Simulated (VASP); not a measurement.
# HfGe in VASP: notebook

The runs below take HfGe through single point, with PBE.

Program: VASP 6.6.1. These are calculated values, not measurements. Logs are shortened: lines on timing, memory, paths and dates and some standing lists are left out, and cuts for length are marked.

### Step 1. The cell of the first run

It takes space group Pm-3m (No. 221, cubic). Conventional cell: a = 3.524 Å, b = 3.524 Å, c = 3.524 Å, α = 90.00°, β = 90.00°, γ = 90.00°. Hf (site symmetry m-3m) has 8 Ge at 3.05 Å and 6 Hf at 3.52 Å within 4.0 Å. Within 4.0 Å of Ge (site symmetry m-3m) lie 8 Hf at 3.05 Å and 6 Ge at 3.52 Å.

### Step 2. Single point, PBE (volume scaled by 1.02)

INCAR reads:

```
PREC     = Accurate       # precision mode
ENCUT    = 520            # plane-wave cutoff, eV
EDIFF    = 1E-7           # SCF threshold, eV
ISMEAR   = -1             # smearing method
SIGMA    = 0.05           # smearing width, eV
LREAL    = F              # projectors in reciprocal space
LASPH    = T              # aspherical terms in the spheres
NELM     = 100            # most SCF steps
ALGO     = Normal         # electronic algorithm
ISIF     = 2              # what is computed and relaxed
LWAVE    = F              # write WAVECAR
LCHARG   = F              # write CHGCAR
GGA      = PE             # functional
NBANDS   = 19             # bands
```

KPOINTS reads:

```
regular mesh
0
Gamma
  8 8 8
```

POSCAR reads:

```
HfGe
1.0
    3.5240229024      0.0000000000      0.0000000000
    0.0000000000      3.5240229024      0.0000000000
    0.0000000000      0.0000000000      3.5240229024
Hf Ge
1 1
Direct
    0.0000000000      0.0000000000      0.0000000000
    0.5000000000      0.5000000000      0.5000000000
```

Potentials or basis: VASP PAW PBE potentials, release 64 (Hf_pv, Ge_d).

The run is started by

```console
> cat potpaw_PBE.64/Hf_pv/POTCAR potpaw_PBE.64/Ge_d/POTCAR > POTCAR
> mpirun -np 1 vasp_std > vasp.out
```

OUTCAR:

```text
PREC = Accurate
   ENCUT = 520
   EDIFF = 1E-7
   ISMEAR = -1
   LREAL = F
   LASPH = T
   NELM = 100
   ISIF = 2
   GGA = PE

 ion  position               nearest neighbor table
   1  0.000  0.000  0.000-   2 3.05   2 3.05   2 3.05   2 3.05   2 3.05   2 3.05   2 3.05   2 3.05

   2  0.500  0.500  0.500-   1 3.05   1 3.05   1 3.05   1 3.05   1 3.05   1 3.05   1 3.05   1 3.05

  LATTYP: Found a simple cubic cell.
 ALAT       =     3.5240229024

  Lattice vectors:

 A1 = (   3.5240229024,   0.0000000000,   0.0000000000)
 A2 = (   0.0000000000,   3.5240229024,   0.0000000000)
 A3 = (   0.0000000000,   0.0000000000,   3.5240229024)

Analysis of symmetry for initial positions (statically):
=====================================================================
 Subroutine PRICEL returns:
 Original cell was already a primitive cell.

 Routine SETGRP: Setting up the symmetry group for a
 simple cubic supercell.

 Subroutine GETGRP returns: Found 48 space group operations
[... 9 lines left out ...]

 Routine SETGRP: Setting up the symmetry group for a
 simple cubic supercell.

 Subroutine GETGRP returns: Found 48 space group operations
[... 11 lines left out ...]
                                     Primitive cell

  volume of cell :      43.7639

  direct lattice vectors                    reciprocal lattice vectors
     3.524022902  0.000000000  0.000000000     0.283766601  0.000000000  0.000000000
     0.000000000  3.524022902  0.000000000     0.000000000  0.283766601  0.000000000
     0.000000000  0.000000000  3.524022902     0.000000000  0.000000000  0.283766601

  length of vectors
     3.524022902  3.524022902  3.524022902     0.283766601  0.283766601  0.283766601

  position of ions in fractional coordinates (direct lattice)
     0.000000000  0.000000000  0.000000000
     0.500000000  0.500000000  0.500000000

  ion indices of the primitive-cell ions
   primitive index   ion index
                 1           1
                 2           2

----------------------------------------------------------------------------------------

 KPOINTS: regular mesh

Automatic generation of k-mesh.
 Grid dimensions read from file:
 generate k-points for:    8    8    8

 Generating k-lattice:

  Cartesian coordinates                     Fractional coordinates (reciprocal lattice)
     0.035470825  0.000000000  0.000000000     0.125000000  0.000000000  0.000000000
     0.000000000  0.035470825  0.000000000     0.000000000  0.125000000  0.000000000
     0.000000000  0.000000000  0.035470825     0.000000000  0.000000000  0.125000000

  Length of vectors
     0.035470825  0.035470825  0.035470825

  Shift w.r.t. Gamma in fractional coordinates (k-lattice)
     0.000000000  0.000000000  0.000000000

 Subroutine IBZKPT returns following result:
 ===========================================

 Found     35 irreducible k-points:

 Following reciprocal coordinates:
            Coordinates               Weight
  0.000000  0.000000  0.000000      1.000000
  0.125000  0.000000  0.000000      6.000000
  0.250000  0.000000  0.000000      6.000000
  0.375000  0.000000  0.000000      6.000000
  0.500000  0.000000  0.000000      3.000000
  0.125000  0.125000  0.000000     12.000000
[... 16 lines left out ...]
  0.375000  0.375000  0.125000     24.000000
  0.500000  0.375000  0.125000     24.000000
 [... further k-points ...]
   k-points           NKPTS =     35   k-points in BZ     NKDIM =     35   number of bands    NBANDS=     19
   number of dos      NEDOS =    301   number of ions     NIONS =      2
   total plane-waves  NPLWV =  21952
   dimension x,y,z NGX =    28 NGY =   28 NGZ =   28
   dimension x,y,z NGXF=    56 NGYF=   56 NGZF=   56
   ions per type =               1   1
   NGX,Y,Z   is equivalent  to a cutoff of  13.21, 13.21, 13.21 a.u.
   NGXF,Y,Z  is equivalent  to a cutoff of  26.42, 26.42, 26.42 a.u.
 SYSTEM =  unknown system
   PREC   = accura    normal or accurate (medium, high low for compatibility)
   ISTART =      0    job   : 0-new  1-cont  2-samecut
   ICHARG =      2    charge: 1-file 2-atom 10-const
   ISPIN  =      1    spin polarized calculation?
   LNONCOLLINEAR =      F non collinear calculations
   LSORBIT =      F    spin-orbit coupling
   LASPH  =      T    aspherical Exc in radial PAW
   ENCUT  =  520.0 eV  38.22 Ry    6.18 a.u.   6.55  6.55  6.55*2*pi/ulx,y,z
   NELM   =    100;   NELMIN=  2; NELMDL= -5     # of ELM steps
   EDIFF  = 0.1E-06   stopping-criterion for ELM
   LREAL  =      F    real-space projection
   EDIFFG = 0.1E-05   stopping-criterion for IOM
   NSW    =      0    number of steps for IOM
   IBRION =     -1    ionic relax: 0-MD 1-quasi-New 2-CG
   NFREE  =      0    steps in history (QN), initial steepest desc. (CG)
   ISIF   =      2    stress and relaxation
   ISYM   =      2    0-nonsym 1-usesym 2-fastsym
   POTIM  = 0.5000    time-step for ionic-motion
   TEBEG  =    0.0;   TEEND  =   0.0 temperature during run
   PSTRESS=    0.0 pullay stress
   NELECT =      24.0000    total number of electrons
   NUPDOWN=      -1.0000    fix difference up-down
   EMIN   =  10.00;   EMAX   =-10.00  energy-range for DOS
   EFERMI =   0.00;   METHOD = LEGACY
   ISMEAR =    -1;   SIGMA  =   0.05  broadening in eV -4-tet -1-fermi 0-gaus
   EFERMI_NEDOS =   21; number of points for ismear=-14 and -15
   IALGO  =     38    algorithm
   IMIX   =      4    mixing-type and parameters
     AMIX     =   0.40;   BMIX     =  1.00
     AMIX_MAG =   1.60;   BMIX_MAG =  1.00
  volume/ion in A,a.u.               =      21.88       147.67
  Fermi-wavevector in a.u.,A,eV,Ry     =   1.340005  2.532243 24.430815  1.795614
  Thomas-Fermi vector in A             =   2.468352
   LORBIT       =      0    0 simple, 1 ext, 2 COOP (PROOUT), +10 PAW based schemes
   GGA     = PE    functional components
   LHFCALC =     F    Hartree Fock is set to
   AEXX    =    0.0000 exact exchange contribution
   IVDW    =     0    specifies the selected vdW correction
   LEPSILON=     F    determine dielectric tensor
   LRPA    =     F    only Hartree local field effects (RPA)
 non-spin polarized calculation
  energy-cutoff  :      520.00
  volume of cell :       43.76
 maximum number of plane-waves:      1208
 NGX is ok and might be reduce to    28
   NGX = 13   NGY = 13   NGZ = 13

 number of electron      23.9999989 magnetization

 Free energy of the ion-electron system (eV)
  ---------------------------------------------------
  ext. energy  EPLUGINS =         0.00000000
  ---------------------------------------------------
  free energy    TOTEN  =       -14.70408140 eV

  energy without entropy =      -14.67601077  energy(sigma->0) =      -14.69004608

 E-fermi :   5.2377     XC(G=0): -11.0143

 val. band max:        5.2337573536   @ k =   0.3750   0.1250   0.1250
 cond. band min:       5.2381925129   @ k =   0.5000   0.2500   0.1250
 fundamental gap:      0.0044351593
 Fermi energy:         5.2376603917

 k-point     1 :       0.0000    0.0000    0.0000
  band No.  band energies     occupation
      1     -25.9737      2.00000
      2     -25.9737      2.00000
      3     -25.9737      2.00000
      4     -18.8459      2.00000
      5     -18.8459      2.00000
      6     -18.8394      2.00000
[... 11 lines left out ...]
     18       8.6546      0.00000
     19      15.6761      0.00000

 k-point     2 :       0.1250    0.0000    0.0000
  band No.  band energies     occupation
      1     -25.9957      2.00000
      2     -25.9719      2.00000
      3     -25.9719      2.00000
      4     -18.8457      2.00000
      5     -18.8427      2.00000
      6     -18.8398      2.00000
[... 11 lines left out ...]
     18       9.9372      0.00000
     19      14.7554      0.00000

 k-point     3 :       0.2500    0.0000    0.0000
  band No.  band energies     occupation
      1     -26.0484      2.00000
      2     -25.9677      2.00000
      3     -25.9677      2.00000
      4     -18.8452      2.00000
      5     -18.8408      2.00000
      6     -18.8408      2.00000
[... 11 lines left out ...]
     18      11.3276      0.00000
     19      13.2625      0.00000

 k-point     4 :       0.3750    0.0000    0.0000
  band No.  band energies     occupation
      1     -26.1006      2.00000
      2     -25.9635      2.00000
      3     -25.9635      2.00000
      4     -18.8447      2.00000
      5     -18.8418      2.00000
      6     -18.8418      2.00000
[... 11 lines left out ...]
     18      11.8559      0.00000
     19      12.1205      0.00000

 k-point     5 :       0.5000    0.0000    0.0000
  band No.  band energies     occupation
      1     -26.1220      2.00000
      2     -25.9618      2.00000
      3     -25.9618      2.00000
      4     -18.8445      2.00000
      5     -18.8422      2.00000
      6     -18.8422      2.00000
[... 11 lines left out ...]
     18      12.4262      0.00000
     19      12.4262      0.00000
[... 334 lines left out ...]
      2     -26.0327      2.00000
      3     -25.9777      2.00000
      4     -18.8473      2.00000
      5     -18.8436      2.00000
      6     -18.8423      2.00000
[... 11 lines left out ...]
     18      11.8300      0.00000
     19      14.4054      0.00000

 k-point    22 :       0.5000    0.2500    0.1250
  band No.  band energies     occupation
      1     -26.1096      2.00000
      2     -26.0304      2.00000
      3     -25.9757      2.00000
      4     -18.8485      2.00000
      5     -18.8439      2.00000
      6     -18.8426      2.00000
[... 11 lines left out ...]
     18      11.6352      0.00000
     19      13.6349      0.00000

 k-point    23 :       0.3750    0.3750    0.1250
  band No.  band energies     occupation
      1     -26.0834      2.00000
      2     -26.0814      2.00000
      3     -25.9729      2.00000
      4     -18.8501      2.00000
      5     -18.8448      2.00000
      6     -18.8440      2.00000
[... 11 lines left out ...]
     18      11.3764      0.00000
     19      14.4205      0.00000

 k-point    24 :       0.5000    0.3750    0.1250
  band No.  band energies     occupation
      1     -26.1028      2.00000
      2     -26.0797      2.00000
      3     -25.9709      2.00000
      4     -18.8513      2.00000
      5     -18.8452      2.00000
      6     -18.8448      2.00000
[... 11 lines left out ...]
     18      10.8925      0.00000
     19      14.2373      0.00000

 [... further k-points ...]
[... 5 lines left out ...]
  --------------------------------------------------------------------------------------
  -------------------------------------------------------------------------------------
  Total       -3.4942609     -3.4942609     -3.4942609     -0.0000000     -0.0000000      0.0000000
  in kB     -127.9233261   -127.9233261   -127.9233261     -0.0000000     -0.0000000      0.0000000
  external PRESSURE =    -127.9233261 kB  Pullay stress =       0.0000000 kB

 VOLUME and BASIS-vectors are now :
 -----------------------------------------------------------------------------
  energy-cutoff  :      520.00
  volume of cell :       43.76
      direct lattice vectors                 reciprocal lattice vectors
     3.524022902  0.000000000  0.000000000     0.283766601  0.000000000  0.000000000
     0.000000000  3.524022902  0.000000000     0.000000000  0.283766601  0.000000000
     0.000000000  0.000000000  3.524022902     0.000000000  0.000000000  0.283766601

 POSITION                                       TOTAL-FORCE (eV/Angst)
 -----------------------------------------------------------------------------------
      0.00000      0.00000      0.00000         0.000000      0.000000      0.000000
      1.76201      1.76201      1.76201         0.000000      0.000000      0.000000
 -----------------------------------------------------------------------------------
    total drift:                                0.000000      0.000000      0.000000

  FREE ENERGIE OF THE ION-ELECTRON SYSTEM (eV)
  ---------------------------------------------------
  free  energy   TOTEN  =       -14.7040813984 eV

  energy  without entropy=      -14.6760107651  energy(sigma->0) =      -14.69004608
```

Run time: 13 s. Hardware: 1 thread of Intel Xeon 6975P-C (Granite Rapids), shared host; peak memory 0.17 GiB.

Results:

```yaml
Free_energy: -14.7041 eV
Pressure: -12.8 GPa
Band_gap_on_the_k_mesh: zero (band 12 reaches 6.84 eV, above the bottom of band 13 at 4.90 eV)
```

Levels at points of the mesh, in eV from the Fermi level:
```tsv
k point	band 10	band 11	band 12	band 13	band 14	band 15
(0.00, 0.00, 0.00)	-1.15	-1.15	1.60	1.60	1.60	2.99
(0.50, 0.00, 0.00)	-5.72	-0.40	-0.34	-0.34	3.24	4.15
(0.50, 0.50, 0.00)	-2.71	-2.71	-1.72	1.45	1.45	3.12
(0.50, 0.50, 0.50)	-3.65	-3.65	-3.65	3.13	3.13	3.13
```

Caveat: spin-orbit coupling is left out, which moves the levels of the heavy elements.

### Step 3. Single point, PBE (volume scaled by 1.04)

INCAR reads:

```
  PREC = Accurate
  ENCUT = 520
  EDIFF = 1E-7
  ISMEAR = -1
  SIGMA = 0.05
  LREAL = F
  LASPH = T
  NELM = 80
  ALGO = Normal
  ISIF = 2
  LWAVE = F
  LCHARG = T
  GGA = PE
  LELF = T
  LVHAR = T
  NBANDS = 19
```

KPOINTS reads:

```
Automatic mesh
0
Gamma
  8 8 8
```

POSCAR reads:

```
HfGe
1.0
    3.5469068092      0.0000000000      0.0000000000
    0.0000000000      3.5469068092      0.0000000000
    0.0000000000      0.0000000000      3.5469068092
Hf Ge
1 1
Direct
    0.0000000000      0.0000000000      0.0000000000
    0.5000000000      0.5000000000      0.5000000000
```

Potentials or basis: VASP PAW PBE potentials, release 64 (Hf_pv, Ge_d).

The run is started by

```console
> cat potpaw_PBE.64/Hf_pv/POTCAR potpaw_PBE.64/Ge_d/POTCAR > POTCAR
> mpirun -np 1 vasp_std > vasp.out
```

Run time: 14 s. Hardware: 1 thread of Intel Xeon 6975P-C (Granite Rapids), shared host; peak memory 0.17 GiB.

The run converged. Its results:

| Item | Value |
| --- | --- |
| Free energy | -14.6329 eV |
| Pressure | -13.9 GPa |
| Band gap on the k mesh | zero (band 12 reaches 6.65 eV, above the bottom of band 13 at 4.76 eV) |

Levels at points of the mesh, in eV from the Fermi level:
| k point | band 9 | band 10 | band 11 | band 12 | band 13 | band 14 | band 15 | band 16 |
| --- | --- | --- | --- | --- | --- | --- | --- | --- |
| (0.00, 0.00, 0.00) | -10.47 | -1.11 | -1.11 | 1.56 | 1.56 | 1.56 | 2.92 | 2.92 |
| (0.50, 0.00, 0.00) | -8.39 | -5.64 | -0.39 | -0.33 | -0.33 | 3.16 | 4.04 | 6.10 |
| (0.50, 0.50, 0.00) | -7.84 | -2.68 | -2.68 | -1.71 | 1.43 | 1.43 | 3.00 | 3.48 |
| (0.50, 0.50, 0.50) | -5.97 | -3.57 | -3.57 | -3.57 | 3.06 | 3.06 | 3.06 | 4.44 |

Caveat: spin-orbit coupling is left out, which moves the levels of the heavy elements.

### Step 4. Single point, PBE (volume scaled by 1.06)

INCAR reads:

```
PREC = Accurate
ENCUT = 520
EDIFF = 1E-6
ISMEAR = -1
SIGMA = 0.05
LREAL = F
LASPH = T
NELM = 60
ALGO = Normal
ISIF = 2
LWAVE = F
LCHARG = F
GGA = PE
NBANDS = 19
```

KPOINTS is that of step 3.

POSCAR reads:

```
HfGe
1.0
    3.5694991815      0.0000000000      0.0000000000
    0.0000000000      3.5694991815      0.0000000000
    0.0000000000      0.0000000000      3.5694991815
Hf Ge
1 1
Direct
    0.0000000000      0.0000000000      0.0000000000
    0.5000000000      0.5000000000      0.5000000000
```

The run is started by

```console
> cat potpaw_PBE.64/Hf_pv/POTCAR potpaw_PBE.64/Ge_d/POTCAR > POTCAR
> mpirun -np 1 vasp_std > vasp.out
```

Wall time 12 s (1 thread of Intel Xeon 6975P-C (Granite Rapids), shared host); peak memory 0.17 GiB.

It converged, with:

| Quantity | Value |
| --- | --- |
| Free energy | -14.5564 eV |
| Pressure | -14.8 GPa |
| Band gap on the k mesh | zero (band 12 reaches 6.47 eV, above the bottom of band 13 at 4.62 eV) |

Levels at points of the mesh, in eV from the Fermi level:
```tsv
k point	band 8	band 9	band 10	band 11	band 12	band 13	band 14	band 15	band 16	band 17
(0.00, 0.00, 0.00)	-24.08	-10.37	-1.07	-1.07	1.53	1.53	1.53	2.85	2.85	2.85
(0.50, 0.00, 0.00)	-24.07	-8.34	-5.56	-0.37	-0.32	-0.32	3.09	3.93	5.95	6.42
(0.50, 0.50, 0.00)	-24.06	-7.79	-2.64	-2.64	-1.69	1.40	1.40	2.89	3.42	4.21
(0.50, 0.50, 0.50)	-24.06	-6.00	-3.49	-3.49	-3.49	3.00	3.00	3.00	4.33	4.33
```

Caveat: spin-orbit coupling is left out, which moves the levels of the heavy elements.

### Step 5. Single point, PBE (atoms moved at random)

INCAR reads:

```
SYSTEM = HfGe
PREC = Accurate
ENCUT = 520
EDIFF = 1E-6
ISMEAR = -1
SIGMA = 0.05
LREAL = .FALSE.
LASPH = .TRUE.
NELM = 100
ALGO = Normal
ISIF = 2
LWAVE = .FALSE.
LCHARG = .TRUE.
GGA = PE
LELF = .TRUE.
LVHAR = .TRUE.
NBANDS = 19
```

KPOINTS reads:

```
Automatic mesh
0
G
  8 8 8
  0 0 0
```

POSCAR reads:

```
HfGe
1.0
    3.5008378700      0.0000000000      0.0000000000
    0.0000000000      3.5008378700      0.0000000000
    0.0000000000      0.0000000000      3.5008378700
Hf Ge
1 1
Direct
   -0.0100570000     -0.0126040000     -0.0007210000
    0.5114190000      0.5098290000      0.4959020000
```

The run is started by

```console
> cat potpaw_PBE.64/Hf_pv/POTCAR potpaw_PBE.64/Ge_d/POTCAR > POTCAR
> mpirun -np 1 vasp_std > vasp.out
```

It took 68 s on 1 thread of Intel Xeon 6975P-C (Granite Rapids), shared host; peak memory 0.33 GiB.

The run converged. Its results:

```yaml
Free_energy: -14.7590 eV
Pressure: -11.3 GPa
Largest_force: 0.190 eV/Å
Band_gap_on_the_k_mesh: zero (band 12 reaches 6.99 eV, above the bottom of band 13 at 5.06 eV)
```

Forces in eV/Å, atoms in the order of the input:
```
Hf   0.131  0.136 -0.021
Ge  -0.131 -0.136  0.021
```

Stress tensor (GPa, compression positive):
```
-11.45   0.05  -0.01
  0.05 -11.49  -0.01
 -0.01  -0.01 -11.02
```

Levels at points of the mesh, in eV from the Fermi level:
| k point | band 9 | band 10 | band 11 | band 12 | band 13 | band 14 | band 15 | band 16 |
| --- | --- | --- | --- | --- | --- | --- | --- | --- |
| (0.00, 0.00, 0.00) | -10.69 | -1.23 | -1.21 | 1.60 | 1.63 | 1.69 | 3.07 | 3.09 |
| (0.50, 0.00, 0.00) | -8.49 | -5.79 | -0.43 | -0.36 | -0.34 | 3.32 | 4.26 | 6.23 |
| (0.00, 0.50, 0.00) | -8.49 | -5.79 | -0.43 | -0.36 | -0.34 | 3.32 | 4.26 | 6.25 |
| (0.00, 0.00, 0.50) | -8.49 | -5.80 | -0.43 | -0.36 | -0.34 | 3.32 | 4.25 | 6.19 |
| (0.50, 0.50, 0.00) | -7.94 | -2.80 | -2.75 | -1.69 | 1.40 | 1.48 | 3.24 | 3.70 |
| (0.00, 0.50, 0.50) | -7.95 | -2.78 | -2.76 | -1.71 | 1.44 | 1.48 | 3.13 | 3.79 |
| (0.50, 0.00, 0.50) | -7.95 | -2.78 | -2.76 | -1.71 | 1.44 | 1.48 | 3.12 | 3.79 |
| (0.50, 0.50, 0.50) | -5.97 | -3.74 | -3.73 | -3.69 | 3.16 | 3.17 | 3.20 | 4.69 |

Caveat: the cell differs from its parent crystal (atoms moved at random); spin-orbit coupling is left out, which moves the levels of the heavy elements.

### Step 6. Summary

```csv
cell,gap on the mesh (eV),pressure (GPa)
"a = 3.524 Å, 2 atoms",none,-12.8
"a = 3.547 Å, 2 atoms",none,-13.9
"a = 3.569 Å, 2 atoms",none,-14.8
"a = 3.501 Å, 2 atoms",none,-11.3
```

Alike in all rows: task single point; level PBE; potentials or basis VASP PAW PBE potentials, release 64 (Hf_pv, Ge_d); no spin polarisation; k mesh 8 × 8 × 8; cutoff (eV) 520; smearing fermi-dirac 0.05 eV.

Caveats: spin-orbit coupling is left out, which moves the levels of the heavy elements.

Total energies depend on the potentials used, so only differences within one code and one set of settings carry meaning.
